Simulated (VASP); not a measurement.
B3Rh, 4 atoms in the cell. It takes space group Pm-3m (No. 221, cubic). Conventional cell: a = 3.192 Å, b = 3.192 Å, c = 3.192 Å, α = 90.00°, β = 90.00°, γ = 90.00°. Within 3.0 Å of B (site symmetry 4/mmm) lie 8 B at 2.26 Å and 4 Rh at 2.26 Å. Rh (site symmetry m-3m) has 12 B at 2.26 Å within 3.0 Å. The cell was generated, and may not be a known phase.

```yaml
Program: VASP 6.6.1
Task: single point
Functional: PBE
Potentials_or_basis: VASP PAW PBE potentials, release 64 (B, Rh_pv)
Cutoff: 500 eV
k_mesh: 14 × 14 × 14
Occupations: gaussian, width 0.1 eV
Spin: no spin polarisation
Dipole_correction: no
Further_INCAR_settings: ALGO = Normal; EDIFF = 1e-06; NBANDS = 20
```

Potentials or basis: VASP PAW PBE potentials, release 64 (B, Rh_pv).

The run is started by

```bash
$ cat potpaw_PBE.64/B/POTCAR potpaw_PBE.64/Rh_pv/POTCAR > POTCAR
$ mpirun -np 1 vasp_std > vasp.out
```

Hardware: 1 thread of Intel(R) Xeon(R) Processor (Emerald Rapids), on a shared host.

Q: Estimate the wall time of this run.

A: Wall time 38 s on 1 thread of Intel(R) Xeon(R) Processor (Emerald Rapids), with other jobs on the host, peak memory 0.18 GiB. Counts: scf iterations 12, k points 120.
